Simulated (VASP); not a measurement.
Here is a VASP 6.6.1 calculation.

The input INCAR:

```
SYSTEM = LiSi54
PREC = Accurate
ENCUT = 520
EDIFF = 1E-7
ISMEAR = 0
SIGMA = 0.01
LREAL = Auto
LASPH = .TRUE.
NELM = 60
ALGO = Normal
ISIF = 2
LWAVE = .FALSE.
LCHARG = .FALSE.
GGA = PE
IBRION = 2
NSW = 65
EDIFFG = -0.025
NELECT = 218.0
LUSENCCL = .FALSE.
```

Contents of KPOINTS:

```
Automatic mesh
0
G
  2 2 2
  0 0 0
```

Contents of POSCAR:

```
LiSi54
1.0
    8.2051406440      0.0000000000      8.2051406440
    8.2051406440      8.2051406440      0.0000000000
    0.0000000000      8.2051406440      8.2051406440
Si Li
54 1
Direct
    0.2498900801      0.2499302913      0.2497034291
    0.2500918618      0.5822380851      0.2498878310
    0.2502283513      0.9172471749      0.2497346416
    0.5823732126      0.2499127708      0.2499217731
    0.5832610876      0.5830005414      0.2501601827
    0.5827770586      0.9171153744      0.2495431265
    0.9172403795      0.2499258097      0.2499556575
    0.9173977375      0.5822552037      0.2496608878
    0.9155045510      0.9132189254      0.2570972679
    0.2500345056      0.2500358782      0.5822208779
    0.2503080296      0.5829249134      0.5831039248
    0.2502482769      0.9172028081      0.5819984091
    0.5829282396      0.2502341501      0.5830767672
    0.5832311340      0.5831425605      0.5828708131
    0.5821852017      0.9174771480      0.5822247695
    0.9173539700      0.2501266673      0.5816960119
    0.9175975905      0.5823945953      0.5819548037
    0.9177200459      0.9174579818      0.5824491469
    0.2499537260      0.2498299843      0.9170479012
    0.2501767894      0.5822432695      0.9169434437
    0.2574244116      0.9144926723      0.9125832785
    0.5823228123      0.2499759459      0.9170558282
    0.5823206882      0.5818972657      0.9174843885
    0.5820121178      0.9175813234      0.9175485576
    0.9091742188      0.2585022479      0.9148486489
    0.9176805065      0.5818566807      0.9174279048
    0.9184846733      0.9160609484      0.9097747950
    0.1667135483      0.1665357297      0.1666583795
    0.1668400250      0.4994699996      0.1665359849
    0.1717858904      0.8304421327      0.1664045989
    0.4995639051      0.1665928896      0.1665469973
    0.5001074555      0.4997187450      0.1669776228
    0.5001324001      0.8325076843      0.1669032226
    0.8298504088      0.1695574485      0.1678633446
    0.8326773189      0.4997898220      0.1668366682
    0.8324091370      0.8284455805      0.1658871145
    0.1667112616      0.1667110074      0.4992893037
    0.1670866780      0.4998663970      0.4996970757
    0.1671275173      0.8326317673      0.4996849491
    0.4998536187      0.1669776901      0.4997794036
    0.4998517829      0.4997633828      0.4999837341
    0.5003994520      0.8326246154      0.4994281216
    0.8327253767      0.1668340895      0.4998237450
    0.8328759347      0.5001412636      0.4994661754
    0.8313159244      0.8313611690      0.5056147451
    0.1654724757      0.1671383200      0.8350752225
    0.1672886280      0.4996631883      0.8325241829
    0.1677635813      0.8324551843      0.8329486994
    0.4997229508      0.1671421782      0.8326489167
    0.4999855598      0.4997708485      0.8323960307
    0.5055996160      0.8309327462      0.8314296333
    0.8315980880      0.1659360981      0.8285406467
    0.8313135312      0.5053224113      0.8312586046
    0.8312298539      0.8309290817      0.8317036013
   -0.0005486036     -0.0014442314      0.0010377997
```

Potentials or basis: VASP PAW PBE potentials, release 64 (Si, Li_sv).

Run with:

```console
$ cat potpaw_PBE.64/Si/POTCAR potpaw_PBE.64/Li_sv/POTCAR > POTCAR
$ mpirun -np 1 vasp_std > vasp.out
```

(1) Estimate the energy gained by relaxing.

## Answers

(1) 1.4 meV/atom.

Caveat: the cell carries a net charge on a neutralising background, which shifts energy and pressure; the cell differs from its parent crystal (with an interstitial atom).

Time and hardware: the PBE relaxation behind this (55 atoms in its input) took 21 min on one NVIDIA H100 GPU, with one MPI rank of AMD EPYC 7R13 (Zen 3). The host and GPU were shared with other jobs, which can slow a run.
